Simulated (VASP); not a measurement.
# Hf3Ta2F (P4/mmm) in VASP: relaxation of cell and atoms with PBE

Aim: the relaxation of cell and atoms of Hf3Ta2F with PBE.

Everything below comes from runs of VASP 6.6.1. Logs are shortened: lines on timing, memory, paths and dates and some standing lists are left out, and cuts for length are marked.

### Step 1. The cell of the first run

The structure is tetragonal, space group P4/mmm (No. 123). The conventional cell has a = 2.968 Å, b = 2.968 Å, c = 12.800 Å, α = 90.00°, β = 90.00°, γ = 90.00°. Hf (site symmetry 4mm) has 4 F at 2.83 Å and 5 Hf at 2.97 to 3.80 Å and 4 Ta at 3.00 Å within 3.8 Å. Hf (site symmetry 4/mmm) has 4 Hf at 2.97 Å and 8 Ta at 3.16 Å within 3.9 Å. Within 4.2 Å of Ta (site symmetry 4mm) lie 8 Ta at 2.97 to 4.20 Å and 8 Hf at 3.00 to 3.16 Å and 1 F at 4.04 Å. F (site symmetry 4/mmm) has 8 Hf at 2.83 Å and 4 F at 2.97 Å within 3.7 Å.

The cell was generated, and may not be a known phase.

### Step 2. Relaxation of cell and atoms, PBE

The input, INCAR:

```
PREC     = Accurate       # precision mode
ENCUT    = 600            # plane-wave cutoff, eV
EDIFF    = 1E-7           # SCF threshold, eV
ISMEAR   = 0              # smearing method
SIGMA    = 0.1            # smearing width, eV
LREAL    = False          # projectors in reciprocal space
LASPH    = True           # aspherical terms in the spheres
NELM     = 60             # most SCF steps
ALGO     = Normal         # electronic algorithm
ISIF     = 3              # what is computed and relaxed
LWAVE    = False          # write WAVECAR
LCHARG   = False          # write CHGCAR
GGA      = PE             # functional
IBRION   = 2              # ionic algorithm
NSW      = 100            # ionic steps
EDIFFG   = -0.01          # ionic threshold
```

The input, KPOINTS:

```
Automatic mesh
0
Gamma
  12 12 4
```

The input, POSCAR:

```
Hf3Ta2F
1.0
    2.9683538059      0.0000000000      0.0000000000
    0.0000000000      2.9683538059      0.0000000000
    0.0000000000      0.0000000000     12.8002448718
Hf Ta F
3 2 1
Direct
    0.5000000000      0.5000000000      0.1482595592
    0.5000000000      0.5000000000      0.5000000000
    0.5000000000      0.5000000000      0.8517404408
    0.0000000000      0.0000000000      0.3157596187
    0.0000000000      0.0000000000      0.6842403813
    0.0000000000      0.0000000000      0.0000000000
```

Potentials or basis: VASP PAW PBE potentials, release 64 (Hf_pv, Ta_pv, F).

Run with:

```sh
$ cat potpaw_PBE.64/Hf_pv/POTCAR potpaw_PBE.64/Ta_pv/POTCAR potpaw_PBE.64/F/POTCAR > POTCAR
$ mpirun -np 1 vasp_std > vasp.out
```

OUTCAR:

```text
PREC = Accurate
   ENCUT = 600
   EDIFF = 1E-7
   ISMEAR = 0
   LREAL = False
   LASPH = True
   NELM = 60
   ISIF = 3
   GGA = PE
   IBRION = 2
   NSW = 100
   EDIFFG = -0.01

 ion  position               nearest neighbor table
   1  0.500  0.500  0.148-   6 2.83   6 2.83   6 2.83   6 2.83   4 3.00   4 3.00   4 3.00   4 3.00
                             3 3.80
   2  0.500  0.500  0.500-   4 3.16   5 3.16   4 3.16   5 3.16   4 3.16   5 3.16   4 3.16   5 3.16

   3  0.500  0.500  0.852-   6 2.83   6 2.83   6 2.83   6 2.83   5 3.00   5 3.00   5 3.00   5 3.00
                             1 3.80
   4  0.000  0.000  0.316-   1 3.00   1 3.00   1 3.00   1 3.00   2 3.16   2 3.16   2 3.16   2 3.16

   5  0.000  0.000  0.684-   3 3.00   3 3.00   3 3.00   3 3.00   2 3.16   2 3.16   2 3.16   2 3.16

   6  0.000  0.000  0.000-   1 2.83   3 2.83   1 2.83   3 2.83   1 2.83   3 2.83   1 2.83   3 2.83

  LATTYP: Found a simple tetragonal cell.
 ALAT       =     2.9683538059
 C/A-ratio  =     4.3122369195

  Lattice vectors:

 A1 = (   2.9683538059,   0.0000000000,   0.0000000000)
 A2 = (   0.0000000000,   2.9683538059,   0.0000000000)
 A3 = (   0.0000000000,   0.0000000000,  12.8002448718)

Analysis of symmetry for initial positions (statically):
=====================================================================
 Subroutine PRICEL returns:
 Original cell was already a primitive cell.

 Routine SETGRP: Setting up the symmetry group for a
 simple tetragonal supercell.

 Subroutine GETGRP returns: Found 16 space group operations
 (whereof 16 operations were pure point group operations)
 out of a pool of 16 trial point group operations.

The static configuration has the point symmetry D_4h.

Analysis of symmetry for dynamics (positions and initial velocities):
=====================================================================
 Subroutine PRICEL returns:
 Original cell was already a primitive cell.

 Routine SETGRP: Setting up the symmetry group for a
 simple tetragonal supercell.

 Subroutine GETGRP returns: Found 16 space group operations
 (whereof 16 operations were pure point group operations)
 out of a pool of 16 trial point group operations.

The dynamic configuration has the point symmetry D_4h.

 Subroutine INISYM returns: Found 16 space group operations
 (whereof 16 operations are pure point group operations),
 and found     1 'primitive' translations

----------------------------------------------------------------------------------------

                                     Primitive cell

  volume of cell :     112.7845

  direct lattice vectors                    reciprocal lattice vectors
     2.968353806  0.000000000  0.000000000     0.336887064  0.000000000  0.000000000
     0.000000000  2.968353806  0.000000000     0.000000000  0.336887064  0.000000000
     0.000000000  0.000000000 12.800244872     0.000000000  0.000000000  0.078123505

  length of vectors
     2.968353806  2.968353806 12.800244872     0.336887064  0.336887064  0.078123505

  position of ions in fractional coordinates (direct lattice)
     0.500000000  0.500000000  0.148259559
     0.500000000  0.500000000  0.500000000
     0.500000000  0.500000000  0.851740441
     0.000000000  0.000000000  0.315759619
     0.000000000  0.000000000  0.684240381
     0.000000000  0.000000000  0.000000000

  ion indices of the primitive-cell ions
   primitive index   ion index
                 1           1
                 2           2
                 3           3
                 4           4
                 5           5
                 6           6

----------------------------------------------------------------------------------------

 KPOINTS: Automatic mesh

Automatic generation of k-mesh.
 Grid dimensions read from file:
 generate k-points for:   12   12    4

 Generating k-lattice:

  Cartesian coordinates                     Fractional coordinates (reciprocal lattice)
     0.028073922  0.000000000  0.000000000     0.083333333  0.000000000  0.000000000
     0.000000000  0.028073922  0.000000000     0.000000000  0.083333333  0.000000000
     0.000000000  0.000000000  0.019530876     0.000000000  0.000000000  0.250000000

  Length of vectors
     0.028073922  0.028073922  0.019530876

  Shift w.r.t. Gamma in fractional coordinates (k-lattice)
     0.000000000  0.000000000  0.000000000

 Subroutine IBZKPT returns following result:
 ===========================================

 Found     84 irreducible k-points:

 Following reciprocal coordinates:
            Coordinates               Weight
  0.000000  0.000000  0.000000      1.000000
  0.083333  0.000000  0.000000      4.000000
  0.166667  0.000000  0.000000      4.000000
  0.250000  0.000000  0.000000      4.000000
  0.333333  0.000000  0.000000      4.000000
  0.416667  0.000000  0.000000      4.000000
[... 16 lines left out ...]
  0.333333  0.333333  0.000000      4.000000
  0.416667  0.333333  0.000000      8.000000
 [... further k-points ...]
   k-points           NKPTS =     84   k-points in BZ     NKDIM =     84   number of bands    NBANDS=     35
   number of dos      NEDOS =    301   number of ions     NIONS =      6
   total plane-waves  NPLWV =  62208
   dimension x,y,z NGX =    24 NGY =   24 NGZ =  108
   dimension x,y,z NGXF=    48 NGYF=   48 NGZF=  216
   ions per type =               3   2   1
   NGX,Y,Z   is equivalent  to a cutoff of  13.44, 13.44, 14.03 a.u.
   NGXF,Y,Z  is equivalent  to a cutoff of  26.88, 26.88, 28.05 a.u.
 SYSTEM =  unknown system
   PREC   = accura    normal or accurate (medium, high low for compatibility)
   ISTART =      0    job   : 0-new  1-cont  2-samecut
   ICHARG =      2    charge: 1-file 2-atom 10-const
   ISPIN  =      1    spin polarized calculation?
   LNONCOLLINEAR =      F non collinear calculations
   LSORBIT =      F    spin-orbit coupling
   LASPH  =      T    aspherical Exc in radial PAW
   ENCUT  =  600.0 eV  44.10 Ry    6.64 a.u.   5.93  5.93 25.57*2*pi/ulx,y,z
   NELM   =     60;   NELMIN=  2; NELMDL= -5     # of ELM steps
   EDIFF  = 0.1E-06   stopping-criterion for ELM
   LREAL  =      F    real-space projection
   EDIFFG = -.1E-01   stopping-criterion for IOM
   NSW    =    100    number of steps for IOM
   IBRION =      2    ionic relax: 0-MD 1-quasi-New 2-CG
   NFREE  =      1    steps in history (QN), initial steepest desc. (CG)
   ISIF   =      3    stress and relaxation
   ISYM   =      2    0-nonsym 1-usesym 2-fastsym
   POTIM  = 0.5000    time-step for ionic-motion
   TEBEG  =    0.0;   TEEND  =   0.0 temperature during run
   PSTRESS=    0.0 pullay stress
   NELECT =      59.0000    total number of electrons
   NUPDOWN=      -1.0000    fix difference up-down
   EMIN   =  10.00;   EMAX   =-10.00  energy-range for DOS
   EFERMI =   0.00;   METHOD = LEGACY
   ISMEAR =     0;   SIGMA  =   0.10  broadening in eV -4-tet -1-fermi 0-gaus
   EFERMI_NEDOS =   21; number of points for ismear=-14 and -15
   IALGO  =     38    algorithm
   IMIX   =      4    mixing-type and parameters
     AMIX     =   0.40;   BMIX     =  1.00
     AMIX_MAG =   1.60;   BMIX_MAG =  1.00
  volume/ion in A,a.u.               =      18.80       126.85
  Fermi-wavevector in a.u.,A,eV,Ry     =   1.319094  2.492726 23.674247  1.740008
  Thomas-Fermi vector in A             =   2.449017
   LORBIT       =      0    0 simple, 1 ext, 2 COOP (PROOUT), +10 PAW based schemes
   GGA     = PE    functional components
   LHFCALC =     F    Hartree Fock is set to
   AEXX    =    0.0000 exact exchange contribution
   IVDW    =     0    specifies the selected vdW correction
   LEPSILON=     F    determine dielectric tensor
   LRPA    =     F    only Hartree local field effects (RPA)
 conjugate gradient relaxation of ions
 non-spin polarized calculation
 Gauss-broadening in eV      SIGMA  =   0.10
  energy-cutoff  :      600.00
  volume of cell :      112.78
 maximum number of plane-waves:      3824
 NGX is ok and might be reduce to    24

--------------------------------------- Ionic step        1  -------------------------------------------

 number of electron      58.9999992 magnetization

 Free energy of the ion-electron system (eV)
  ---------------------------------------------------
  ext. energy  EPLUGINS =         0.00000000
  ---------------------------------------------------
  free energy    TOTEN  =       -57.07037518 eV

  energy without entropy =      -57.04322016  energy(sigma->0) =      -57.05679767

------------------------ aborting loop because EDIFF is reached ----------------------------------------

  FORCE on cell =-STRESS in cart. coord.  units (eV):
  Direction    XX          YY          ZZ          XY          YZ          ZX
  --------------------------------------------------------------------------------------
  -------------------------------------------------------------------------------------
  Total        0.0877864      0.0877864     -1.1949149      0.0000000      0.0000000      0.0000000
  in kB        1.2470626      1.2470626    -16.9745370      0.0000000      0.0000000      0.0000000
  external PRESSURE =      -4.8268039 kB  Pullay stress =       0.0000000 kB
[... 101 lines left out ...]
  FREE ENERGIE OF THE ION-ELECTRON SYSTEM (eV)
  ---------------------------------------------------
  free  energy   TOTEN  =       -57.0768335957 eV

  energy  without entropy=      -57.0511475026  energy(sigma->0) =      -57.06399055

[... ionic steps 4 to 10 ...]

--------------------------------------- Ionic step       11  -------------------------------------------

 number of electron      58.9999994 magnetization

------------------------ aborting loop because EDIFF is reached ----------------------------------------

  FORCE on cell =-STRESS in cart. coord.  units (eV):
  Direction    XX          YY          ZZ          XY          YZ          ZX
  --------------------------------------------------------------------------------------
  -------------------------------------------------------------------------------------
  Total        0.0181342      0.0181342      0.0403729      0.0000000      0.0000000     -0.0000000
  in kB        0.2576489      0.2576489      0.5736132      0.0000000      0.0000000     -0.0000000
  external PRESSURE =       0.3629703 kB  Pullay stress =       0.0000000 kB
[... 65 lines left out ...]
  energy  without entropy=      -57.0589782102  energy(sigma->0) =      -57.07140310

--------------------------------------- Ionic step       13  -------------------------------------------

 number of electron      58.9999994 magnetization

 Free energy of the ion-electron system (eV)
  ---------------------------------------------------
  ext. energy  EPLUGINS =         0.00000000
  ---------------------------------------------------
  free energy    TOTEN  =       -57.08383452 eV

  energy without entropy =      -57.05899355  energy(sigma->0) =      -57.07141404

 E-fermi :   5.2314     XC(G=0): -11.5764

 val. band max:        5.2273881070   @ k =   0.5000   0.0000   0.0000
 cond. band min:       5.2334496707   @ k =   0.2500   0.2500   0.2500
 fundamental gap:      0.0060615636
 Fermi energy:         5.2314121639

 k-point     1 :       0.0000    0.0000    0.0000
  band No.  band energies     occupation
      1     -28.9775      2.00000
      2     -28.9651      2.00000
      3     -28.7216      2.00000
      4     -28.7216      2.00000
      5     -28.7203      2.00000
      6     -28.7203      2.00000
[... 901 lines left out ...]
     34       7.4249      0.00000
     35       7.9385      0.00000

 [... further k-points ...]

------------------------ aborting loop because EDIFF is reached ----------------------------------------

  FORCE on cell =-STRESS in cart. coord.  units (eV):
  Direction    XX          YY          ZZ          XY          YZ          ZX
  --------------------------------------------------------------------------------------
  -------------------------------------------------------------------------------------
  Total       -0.0446041     -0.0446041     -0.0463979      0.0000000      0.0000000      0.0000000
  in kB       -0.6333085     -0.6333085     -0.6587789      0.0000000      0.0000000      0.0000000
  external PRESSURE =      -0.6417986 kB  Pullay stress =       0.0000000 kB
[... 21 lines left out ...]
  FREE ENERGIE OF THE ION-ELECTRON SYSTEM (eV)
  ---------------------------------------------------
  free  energy   TOTEN  =       -57.0838345209 eV

  energy  without entropy=      -57.0589935545  energy(sigma->0) =      -57.07141404

 reached required accuracy - stopping structural energy minimisation
```

Wall time 48 min (1 thread of Intel Xeon 8259CL, shared host); peak memory 0.53 GiB.

What came out:

| Quantity | Value |
| --- | --- |
| Free energy | -57.0838 eV |
| Relaxed volume | 18.81 Å³/atom |
| Relaxed cell | a = 2.994 Å, b = 2.994 Å, c = 12.591 Å, α = 90.00°, β = 90.00°, γ = 90.00° |
| Space group after relaxing (to 0.1 Å) | P4/mmm (No. 123) |
| Energy gained by relaxing | 2.2 meV/atom |
| Ionic steps | 13 |
| Pressure after relaxing | -0.1 GPa |
| Largest force after relaxing | 0.004 eV/Å |
| Band gap on the k mesh | zero (an odd number of electrons rules out a gap without spin polarisation) |

Forces on the atoms (eV/Å):
```
Hf   0.000  0.000  0.004
Hf   0.000  0.000  0.000
Hf   0.000  0.000 -0.004
Ta   0.000  0.000  0.001
Ta   0.000  0.000 -0.001
F    0.000  0.000  0.000
```

The path:
```tsv
step	energy change (eV)	largest force (eV/Å)	pressure (GPa)	volume (Å³)
1	0.0000	0.1124	-0.48	112.78
2	-0.0065	0.0848	0.83	111.86
3	-0.0065	0.0838	0.82	111.87
4	-0.0114	0.0871	0.39	112.31
5	-0.0124	0.0896	0.06	112.64
6	-0.0129	0.0458	-0.07	112.73
7	-0.0129	0.0465	-0.16	112.79
8	-0.0131	0.0388	0.07	112.60
9	-0.0131	0.0390	0.06	112.61
10	-0.0133	0.0269	0.06	112.65
11	-0.0135	0.0164	0.04	112.77
12	-0.0135	0.0146	0.03	112.76
13	-0.0135	0.0036	-0.06	112.84
```

Final structure:
```xyz
6
Lattice="2.9936 0.0000 0.0000 0.0000 2.9936 0.0000 0.0000 0.0000 12.5914" Properties=species:S:1:pos:R:3 pbc="T T T"
Hf    1.4968    1.4968    1.8853
Hf    1.4968    1.4968    6.2957
Hf    1.4968    1.4968   10.7061
Ta    2.9936    0.0000    3.9905
Ta    0.0000    2.9936    8.6009
F     0.0000    0.0000   12.5914
```

Caveat: spin-orbit coupling is left out, which moves the levels of the heavy elements.
